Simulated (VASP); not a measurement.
Wanted: the native input for a VASP 6.6.1 run.

```
Task                   : single point
Functional             : PBE
Dispersion             : D3(BJ)
Potentials or basis    : VASP PAW PBE potentials, release 64 (Pd, S)
Cutoff                 : 400 eV
k mesh                 : 36 × 36 × 1
Occupations            : gaussian, width 0.05 eV
Spin                   : no spin polarisation
Dipole correction      : yes
Further INCAR settings : ALGO = Normal; EDIFF = 1e-06; NBANDS = 18; NELMDL = -8
```

The structure of PdS2 lies in POSCAR:

```
PdS2
1.0
    3.5101612371      0.0000000000      0.0000000000
   -1.7550806186      3.0398888027      0.0000000000
    0.0000000000      0.0000000000     22.5141061412
Pd S
1 2
Direct
    0.0000000000      0.0000000000      0.4999997431
    0.3333333333      0.6666666667      0.5558340208
    0.6666666667      0.3333333333      0.4441659792
```

One way to write it, as run:

INCAR

```
SYSTEM = PdS2
PREC     = Accurate       ! precision mode
ENCUT    = 400            ! plane-wave cutoff, eV
EDIFF    = 1E-6           ! SCF threshold, eV
ISMEAR   = 0              ! smearing method
SIGMA    = 0.05           ! smearing width, eV
LREAL    = .FALSE.        ! projectors in reciprocal space
LASPH    = .TRUE.         ! aspherical terms in the spheres
NELM     = 120            ! most SCF steps
ALGO     = Normal         ! electronic algorithm
ISIF     = 2              ! what is computed and relaxed
LWAVE    = .FALSE.        ! write WAVECAR
LCHARG   = .FALSE.        ! write CHGCAR
LDIPOL   = .TRUE.       
IDIPOL   = 3            
DIPOL    = 0.5 0.5 0.500
GGA      = PE             ! functional
IVDW     = 12             ! dispersion correction
NBANDS   = 18             ! bands
GGA_COMPAT= .FALSE.      
NELMDL   = -8
```

KPOINTS

```
regular mesh
0
G
  36 36 1
  0 0 0
```

Potentials or basis: VASP PAW PBE potentials, release 64 (Pd, S).

Launch:

```console
$ cat potpaw_PBE.64/Pd/POTCAR potpaw_PBE.64/S/POTCAR > POTCAR
$ mpirun -np 1 vasp_std > vasp.out
```

It gave:

```json
{"Largest force": "0.010 eV/Å", "Band gap on the k mesh": "1.22 eV (least direct gap 1.46 eV)", "Dispersion energy per atom": "-0.263 eV"}
```

Wall time 18 min on 1 thread of Oxide Virtual Turin-like Processor (shared host), peak memory 0.49 GiB.
